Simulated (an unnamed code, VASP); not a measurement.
# One calculation of Cr, two programs

Contents of INCAR:

```
ALGO = Fast
EDIFF = 1E-6
ENCUT = 520
GGA = PE
ISIF = 2
ISMEAR = 0
LASPH = True
LCHARG = False
LREAL = False
LWAVE = False
NBANDS = 12
NELM = 100
PREC = Accurate
SIGMA = 0.15
```

KPOINTS

```
k-points
0
Gamma
  24 24 24
```

Contents of POSCAR:

```
Cr
1.0
   -1.3698525000      1.4419500000      1.4419500000
    1.3698525000     -1.4419500000      1.4419500000
    1.3698525000      1.4419500000     -1.4419500000
Cr
1
Direct
    0.0000000000      0.0000000000      0.0000000000
```

Input for the unnamed code:

```yaml
crystal:
  lattice:
    - [-1.3698525, 1.44195, 1.44195]
    - [1.3698525, -1.44195, 1.44195]
    - [1.3698525, 1.44195, -1.44195]
  atoms:
    - { symbol: Cr, position: [0.0, 0.0, 0.0] }
basis:
  ecutwfc: 420
kpoints:
  mp_grid: { grid: [24, 24, 24] }
hamiltonian:
  xc: pbe
scf:
  occupations: { method: gaussian, width: 0.15 }
output:
  forces: true
  stress: true
  eigenvalues: true
```

Change from the starting cell: strain -0.0500 x Voigt [1, 0, 0, 0, 0, 0], atoms carried along.

Alike in both runs: task single point; functional PBE; k mesh 24 × 24 × 24; occupations gaussian, width 0.15 eV; no spin polarisation.

|  | VASP | unnamed code |
| --- | --- | --- |
| version | VASP 6.6.1 | unnamed code |
| potentials or method | VASP PAW PBE potentials, release 64 (Cr_pv) | scalar-relativistic, plane waves, PAW |
| plane-wave cutoff (eV) | 520 | 420 |
| valence electrons in the cell | 12 | 14 |

|  | VASP | unnamed code | unnamed code less VASP |
| --- | --- | --- | --- |
| gap on the k mesh at the Fermi level (eV) | none | none | - |
| pressure (GPa) | 3.9 | 4.1 | +0.23 |
| traceless stress, the component that is largest in VASP (GPa) | 12.67 | 12.78 | +0.109 |

A gap of «none» marks a metal or a gap that the smearing closes. VASP's potentials hold 12 valence electrons a cell and the unnamed code's 14, so a difference there can come from the potentials and not from the codes.

How long it took:

- unnamed code: 8.9 s of wall time on 1 thread (processor not recorded), started by `dft run input.yaml --threads 1 --pin off --max-ram 1228MiB --backend cpu --events-out ev --progress --plain --runs-dir out`.

Each run was timed once on a shared host, so it is rough. A run may also have computed things that aren't shown. The unnamed code was a development build.
